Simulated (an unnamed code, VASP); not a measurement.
# SiNi2 in VASP and in the unnamed code

```
CELL_PARAMETERS angstrom
3.86846 0.00000 0.00000
-1.93423 3.35019 0.00000
0.00000 0.00000 4.91699
ATOMIC_POSITIONS crystal
Si 0.33333 0.66667 0.75000
Si 0.66667 0.33333 0.25000
Ni 0.00000 0.00000 0.99237
Ni 0.00000 0.00000 0.50763
Ni 0.33333 0.66667 0.25000
Ni 0.66667 0.33333 0.75000
```

Change from the starting cell: mode 14 (307.9 1/cm) frozen in, largest displacement +0.037 Å.

Alike in both runs: task single point; functional PBEsol; k mesh 12 × 12 × 10; occupations gaussian, width 0.15 eV; no spin polarisation.

```csv
,VASP,unnamed code
version,VASP 6.6.1,unnamed code
potentials or method,"VASP PAW PBE potentials, release 64 (Si, Ni)","scalar-relativistic, plane waves, PAW"
plane-wave cutoff (eV),520,420
valence electrons in the cell,48,80
```

The unnamed code gave:

```
gap on the k mesh at the Fermi level (eV)                     : none
pressure (GPa)                                                : 0.3
traceless stress, the component that is largest in VASP (GPa) : 0.24
rms of the force components (eV/Å)                            : 0.259
```

Question: What did VASP give for the same quantities?

Answer: gap on the k mesh at the Fermi level (eV): none; pressure (GPa): 0.5; traceless stress, the component that is largest in VASP (GPa): 0.08; rms of the force components (eV/Å): 0.257.

VASP's potentials were made for PBE, not for PBEsol. Atom by atom the forces differ by 0.002 eV/Å (rms over components). A gap of «none» marks a metal or a gap that the smearing closes. VASP's potentials hold 48 valence electrons a cell and the unnamed code's 80, so a difference there can come from the potentials and not from the codes.

Time and hardware:

|  | VASP | unnamed code |
| --- | --- | --- |
| wall time | not given | 24 s |
| run on | 1 core | 2 threads |
| processor | AMD EPYC 9R14 (Zen 4) | Intel Xeon at 2.5 GHz (Skylake/Cascade Lake) |
| launch command | `mpirun -np 1 vasp_std > vasp.out` | `dft run input.yaml --threads 2 --pin off --max-ram 5120MiB --backend cpu --events-out ev --progress --plain --runs-dir out` |

Each run was timed once on a host shared with other jobs, which can slow it. A time includes anything else that the run computed. The unnamed code was a development build.
